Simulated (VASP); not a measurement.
Set up this calculation in VASP 6.6.1, as the native input.

```yaml
Task: single point
Functional: PBE
Potentials_or_basis: VASP PAW PBE potentials, release 64 (Pb_d, H)
Cutoff: 520 eV
k_mesh: 3 × 3 × 4
Occupations: gaussian, width 0.1 eV
Spin: no spin polarisation
Dipole_correction: no
Further_INCAR_settings: ALGO = Normal; EDIFF = 1e-06; NBANDS = 66
```

The structure of HPb8 lies in POSCAR:

```
HPb8
1.0
    7.1975320776      0.0000000001      0.0000000000
   -3.5987660389      6.2332456237      0.0000000000
    0.0000000000      0.0000000000      5.8665572956
Pb H
8 1
Direct
    0.1666666667      0.3333333333      0.2171571045
    0.1637908852      0.8318954426      0.2700030602
    0.6681045574      0.3362091148      0.2700030602
    0.6681045574      0.8318954426      0.2700030602
    0.3412125986      0.1587874014      0.7509480673
    0.3412125986      0.6824251973      0.7509480673
    0.8175748027      0.1587874014      0.7509480673
    0.8333333333      0.6666666667      0.7632240502
    0.1666666667      0.3333333333      0.5817654630
```

These files were run (other wordings do the same):

INCAR

```
SYSTEM = HPb8
PREC = Accurate
ENCUT = 520
EDIFF = 1E-6
ISMEAR = 0
SIGMA = 0.1
LREAL = .FALSE.
LASPH = .TRUE.
NELM = 80
ALGO = Normal
ISIF = 2
LWAVE = .FALSE.
LCHARG = .FALSE.
GGA = PE
NBANDS = 66
```

KPOINTS

```
regular mesh
0
G
  3 3 4
  0 0 0
```

Potentials or basis: VASP PAW PBE potentials, release 64 (Pb_d, H).

Run with:

```bash
$ cat potpaw_PBE.64/Pb_d/POTCAR potpaw_PBE.64/H/POTCAR > POTCAR
$ mpirun -np 1 vasp_std > vasp.out
```

Results of the run:

The pressure is -0.1 GPa and the largest force is 0.011 eV/Å. The band gap on the k mesh is zero (an odd number of electrons rules out a gap without spin polarisation).

Caveat: spin-orbit coupling is left out, which moves the levels of the heavy elements.

It took 2 min on 1 thread of AMD EPYC 9R45 96-Core Processor (Zen 5), on a shared host, peak memory 0.4 GiB.
